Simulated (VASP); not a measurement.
# WSe2 in VASP: single point with PBEsol+D4

Aim: the single point of WSe2 with PBEsol+D4.

All numbers are computed with VASP 6.6.1; they aren't measurements. Logs are shortened: lines on timing, memory, paths and dates and some standing lists are left out, and cuts for length are marked.

## (1) The cell of the first run

The cell holds a slab with vacuum, 3 atoms: a = 3.220 Å, b = 3.220 Å, c = 24.760 Å, α = 90.00°, β = 90.00°, γ = 120.00°.

## (2) Single point, PBEsol+D4

File INCAR:

```
SYSTEM = WSe2
PREC = Accurate
ENCUT = 400
EDIFF = 1E-6
ISMEAR = 0
SIGMA = 0.04
LREAL = .False.
LASPH = .True.
NELM = 120
ALGO = Normal
ISIF = 2
LWAVE = .False.
LCHARG = .True.
LDIPOL = .True.
IDIPOL = 3
DIPOL = 0.5 0.5 0.375
GGA = PS
IVDW = 13
LELF = .True.
LVHAR = .True.
LVACPOTAV = .True.
NBANDS = 20
GGA_COMPAT = .False.
NELMDL = -8
```

File KPOINTS:

```
Automatic mesh
0
Gamma
  12 12 1
  0 0 0
```

File POSCAR:

```
WSe2
1.0
    3.2196941281      0.0000000000      0.0000000000
   -1.6098470640      2.7883369073      0.0000000000
    0.0000000000      0.0000000000     24.7600000000
Se W
2 1
Direct
    0.6666666667      0.3333333333      0.3067031325
    0.6666666667      0.3333333333      0.4431995024
    0.3333333333      0.6666666667      0.3749163831
```

Potentials or basis: VASP PAW PBE potentials, release 64 (Se, W_sv).

Started as:

```bash
$ cat potpaw_PBE.64/Se/POTCAR potpaw_PBE.64/W_sv/POTCAR > POTCAR
$ mpirun -np 1 vasp_std > vasp.out
```

OUTCAR:

```text
SYSTEM = WSe2
   PREC = Accurate
   ENCUT = 400
   EDIFF = 1E-6
   ISMEAR = 0
   LREAL = .False.
   LASPH = .True.
   NELM = 120
   ISIF = 2
   GGA = PS
   IVDW = 13
   NELMDL = -8

 ion  position               nearest neighbor table
   1  0.667  0.333  0.307-   3 2.51   3 2.51   3 2.51
   2  0.667  0.333  0.443-   3 2.51   3 2.51   3 2.51
   3  0.333  0.667  0.375-   1 2.51   1 2.51   1 2.51   2 2.51   2 2.51   2 2.51

  LATTYP: Found a hexagonal cell.
 ALAT       =     3.2196941281
 C/A-ratio  =     7.6901714930

  Lattice vectors:

 A1 = (   3.2196941281,   0.0000000000,   0.0000000000)
 A2 = (  -1.6098470640,   2.7883369073,   0.0000000000)
 A3 = (   0.0000000000,   0.0000000000,  24.7600000000)

Analysis of symmetry for initial positions (statically):
=====================================================================
 Subroutine PRICEL returns:
 Original cell was already a primitive cell.

 Routine SETGRP: Setting up the symmetry group for a
 hexagonal supercell.

 Subroutine GETGRP returns: Found  6 space group operations
 (whereof  6 operations were pure point group operations)
 out of a pool of 24 trial point group operations.

The static configuration has the point symmetry C_3v.

Analysis of symmetry for dynamics (positions and initial velocities):
=====================================================================
 Subroutine PRICEL returns:
 Original cell was already a primitive cell.

 Routine SETGRP: Setting up the symmetry group for a
 hexagonal supercell.

 Subroutine GETGRP returns: Found  6 space group operations
 (whereof  6 operations were pure point group operations)
 out of a pool of 24 trial point group operations.

The dynamic configuration has the point symmetry C_3v.

 Subroutine INISYM returns: Found  6 space group operations
 (whereof  6 operations are pure point group operations),
 and found     1 'primitive' translations

----------------------------------------------------------------------------------------

                                     Primitive cell

  volume of cell :     222.2852

  direct lattice vectors                    reciprocal lattice vectors
     3.219694128  0.000000000  0.000000000     0.310588509  0.179318360  0.000000000
    -1.609847064  2.788336907  0.000000000     0.000000000  0.358636719  0.000000000
     0.000000000  0.000000000 24.760000000     0.000000000  0.000000000  0.040387722

  length of vectors
     3.219694128  3.219694128 24.760000000     0.358636719  0.358636719  0.040387722

  position of ions in fractional coordinates (direct lattice)
     0.666666667  0.333333333  0.306703132
     0.666666667  0.333333333  0.443199502
     0.333333333  0.666666667  0.374916383

  ion indices of the primitive-cell ions
   primitive index   ion index
                 1           1
                 2           2
                 3           3

----------------------------------------------------------------------------------------

 KPOINTS: Automatic mesh

Automatic generation of k-mesh.
 Grid dimensions read from file:
 generate k-points for:   12   12    1

 Generating k-lattice:

  Cartesian coordinates                     Fractional coordinates (reciprocal lattice)
     0.025882376  0.014943197  0.000000000     0.083333333  0.000000000  0.000000000
     0.000000000  0.029886393  0.000000000     0.000000000  0.083333333  0.000000000
     0.000000000  0.000000000  0.040387722     0.000000000  0.000000000  1.000000000

  Length of vectors
     0.029886393  0.029886393  0.040387722

  Shift w.r.t. Gamma in fractional coordinates (k-lattice)
     0.000000000  0.000000000  0.000000000

 Subroutine IBZKPT returns following result:
 ===========================================

 Found     19 irreducible k-points:

 Following reciprocal coordinates:
            Coordinates               Weight
  0.000000  0.000000  0.000000      1.000000
  0.083333 -0.000000  0.000000      6.000000
  0.166667 -0.000000  0.000000      6.000000
  0.250000 -0.000000  0.000000      6.000000
  0.333333 -0.000000  0.000000      6.000000
  0.416667 -0.000000  0.000000      6.000000
[... 11 lines left out ...]
  0.333333  0.250000  0.000000     12.000000
  0.333333  0.333333  0.000000      2.000000
   k-points           NKPTS =     19   k-points in BZ     NKDIM =     19   number of bands    NBANDS=     20
   number of dos      NEDOS =    301   number of ions     NIONS =      3
   total plane-waves  NPLWV =  93312
   dimension x,y,z NGX =    24 NGY =   24 NGZ =  162
   dimension x,y,z NGXF=    48 NGYF=   48 NGZF=  324
   ions per type =               2   1
   NGX,Y,Z   is equivalent  to a cutoff of  12.39, 12.39, 10.88 a.u.
   NGXF,Y,Z  is equivalent  to a cutoff of  24.78, 24.78, 21.75 a.u.
 SYSTEM =  WSe2
   PREC   = accura    normal or accurate (medium, high low for compatibility)
   ISTART =      0    job   : 0-new  1-cont  2-samecut
   ICHARG =      2    charge: 1-file 2-atom 10-const
   ISPIN  =      1    spin polarized calculation?
   LNONCOLLINEAR =      F non collinear calculations
   LSORBIT =      F    spin-orbit coupling
   LASPH  =      T    aspherical Exc in radial PAW
   ENCUT  =  400.0 eV  29.40 Ry    5.42 a.u.   5.25  5.25 40.38*2*pi/ulx,y,z
   NELM   =    120;   NELMIN=  2; NELMDL= -8     # of ELM steps
   EDIFF  = 0.1E-05   stopping-criterion for ELM
   LREAL  =      F    real-space projection
   EDIFFG = 0.1E-04   stopping-criterion for IOM
   NSW    =      0    number of steps for IOM
   IBRION =     -1    ionic relax: 0-MD 1-quasi-New 2-CG
   NFREE  =      0    steps in history (QN), initial steepest desc. (CG)
   ISIF   =      2    stress and relaxation
   ISYM   =      2    0-nonsym 1-usesym 2-fastsym
   POTIM  = 0.5000    time-step for ionic-motion
   TEBEG  =    0.0;   TEEND  =   0.0 temperature during run
   PSTRESS=    0.0 pullay stress
   NELECT =      26.0000    total number of electrons
   NUPDOWN=      -1.0000    fix difference up-down
   EMIN   =  10.00;   EMAX   =-10.00  energy-range for DOS
   EFERMI =   0.00;   METHOD = LEGACY
   ISMEAR =     0;   SIGMA  =   0.04  broadening in eV -4-tet -1-fermi 0-gaus
   EFERMI_NEDOS =   21; number of points for ismear=-14 and -15
   IALGO  =     38    algorithm
   IMIX   =      4    mixing-type and parameters
     AMIX     =   0.40;   BMIX     =  1.00
     AMIX_MAG =   1.60;   BMIX_MAG =  1.00
  volume/ion in A,a.u.               =      74.10       500.02
  Fermi-wavevector in a.u.,A,eV,Ry     =   0.800625  1.512962  8.721338  0.641000
  Thomas-Fermi vector in A             =   1.907956
   LORBIT       =      0    0 simple, 1 ext, 2 COOP (PROOUT), +10 PAW based schemes
   GGA     = PS    functional components
   LHFCALC =     F    Hartree Fock is set to
   AEXX    =    0.0000 exact exchange contribution
   IVDW    =    13    specifies the selected vdW correction
   LEPSILON=     F    determine dielectric tensor
   LRPA    =     F    only Hartree local field effects (RPA)
 non-spin polarized calculation
 Gauss-broadening in eV      SIGMA  =   0.04
  energy-cutoff  :      400.00
  volume of cell :      222.29
 maximum number of plane-waves:      4061
 NGX is ok and might be reduce to    24
   NGX = 11   NGY = 11   NGZ = 81

 dipolmoment           0.000000      0.000000      0.000023 electrons x Angstroem

 number of electron      26.0000007 magnetization

 dipolmoment           0.000000      0.000000     -0.000078 electrons x Angstroem

 Free energy of the ion-electron system (eV)
  ---------------------------------------------------
  ext. energy  EPLUGINS =         0.00000000
  ---------------------------------------------------
  free energy    TOTEN  =       -23.20952293 eV

  energy without entropy =      -23.20952293  energy(sigma->0) =      -23.20952293

 E-fermi :  -1.8961     XC(G=0):  -3.3325

 val. band max:       -2.1012489095   @ k =   0.3333   0.3333   0.0000
 cond. band min:      -0.4926579645   @ k =   0.1667   0.1667   0.0000
 fundamental gap:      1.6085909450
 Fermi energy:        -1.8961274621

 k-point     1 :       0.0000    0.0000    0.0000
  band No.  band energies     occupation
      1     -75.9857      2.00000
      2     -40.2903      2.00000
      3     -40.0842      2.00000
      4     -40.0842      2.00000
      5     -17.1624      2.00000
      6     -15.8752      2.00000
[... 12 lines left out ...]
     19       2.6756      0.00000
     20       3.0811      0.00000

 k-point     2 :       0.0833   -0.0000    0.0000
  band No.  band energies     occupation
      1     -75.9848      2.00000
      2     -40.2865      2.00000
      3     -40.1044      2.00000
      4     -40.0889      2.00000
      5     -17.0473      2.00000
      6     -15.8154      2.00000
[... 12 lines left out ...]
     19       2.8216      0.00000
     20       3.2707      0.00000

 k-point     3 :       0.1667   -0.0000    0.0000
  band No.  band energies     occupation
      1     -75.9822      2.00000
      2     -40.2759      2.00000
      3     -40.1591      2.00000
      4     -40.1017      2.00000
      5     -16.7162      2.00000
      6     -15.6436      2.00000
[... 12 lines left out ...]
     19       3.2342      0.00000
     20       3.6943      0.00000

 k-point     4 :       0.2500   -0.0000    0.0000
  band No.  band energies     occupation
      1     -75.9786      2.00000
      2     -40.2614      2.00000
      3     -40.2330      2.00000
      4     -40.1191      2.00000
      5     -16.2145      2.00000
      6     -15.3857      2.00000
[... 314 lines left out ...]
 k-point    18 :       0.3333    0.2500    0.0000
  band No.  band energies     occupation
      1     -75.9701      2.00000
      2     -40.3273      2.00000
      3     -40.2391      2.00000
      4     -40.2271      2.00000
      5     -14.6610      2.00000
      6     -14.5975      2.00000
[... 12 lines left out ...]
     19       5.1710      0.00000
     20       6.3957      0.00000

 k-point    19 :       0.3333    0.3333    0.0000
  band No.  band energies     occupation
      1     -75.9696      2.00000
      2     -40.3037      2.00000
      3     -40.2751      2.00000
      4     -40.2251      2.00000
      5     -14.5561      2.00000
      6     -14.5396      2.00000
[... 12 lines left out ...]
     19       4.5949      0.00000
     20       6.6191      0.00000

------------------------ aborting loop because EDIFF is reached ----------------------------------------

  DFT-D4 for vdW energy calculation

  Edisp (eV):   -0.59397

  FORCE on cell =-STRESS in cart. coord.  units (eV):
  Direction    XX          YY          ZZ          XY          YZ          ZX
  --------------------------------------------------------------------------------------
  -------------------------------------------------------------------------------------
  Total       0.97819     0.97819     0.18892     0.00000     0.00000     0.00000
  in kB       7.05058     7.05058     1.36171     0.00000     0.00000     0.00000
  external pressure =        5.15 kB  Pullay stress =        0.00 kB

 VOLUME and BASIS-vectors are now :
 -----------------------------------------------------------------------------
  energy-cutoff  :      400.00
  volume of cell :      222.29
      direct lattice vectors                 reciprocal lattice vectors
     3.219694128  0.000000000  0.000000000     0.310588509  0.179318360  0.000000000
    -1.609847064  2.788336907  0.000000000     0.000000000  0.358636719  0.000000000
     0.000000000  0.000000000 24.760000000     0.000000000  0.000000000  0.040387722

 POSITION                                       TOTAL-FORCE (eV/Angst)
 -----------------------------------------------------------------------------------
      1.60985      0.92945      7.59397        -0.000000      0.000000     -0.075813
      1.60985      0.92945     10.97362         0.000000     -0.000000      0.049059
     -0.00000      1.85889      9.28293         0.000000     -0.000000      0.026754
 -----------------------------------------------------------------------------------
    total drift:                                0.000000     -0.000000      0.000046

  FREE ENERGIE OF THE ION-ELECTRON SYSTEM (eV)
  ---------------------------------------------------
  free  energy   TOTEN  =       -23.8034918410 eV

  energy  without entropy=      -23.8034918410  energy(sigma->0) =      -23.80349184

 vacuum level on the upper side and lower side of the slab         2.984         2.986
```

Wall time 100 s (1 thread of Intel Xeon (Emerald Rapids), shared host); peak memory 0.31 GiB.

Results:

```yaml
Free_energy: -23.8035 eV
Largest_force: 0.076 eV/Å
Band_gap_on_the_k_mesh: 1.61 eV (least direct gap 1.91 eV)
Dispersion_energy_per_atom: -0.198 eV
```

Forces in eV/Å, atoms in the order of the input:
```
Se   0.000  0.000 -0.076
Se   0.000  0.000  0.049
W    0.000  0.000  0.027
```

Caveat: the PAW data sets were made with another functional, which shifts forces and pressure a little; spin-orbit coupling is left out, which moves the levels of the heavy elements.
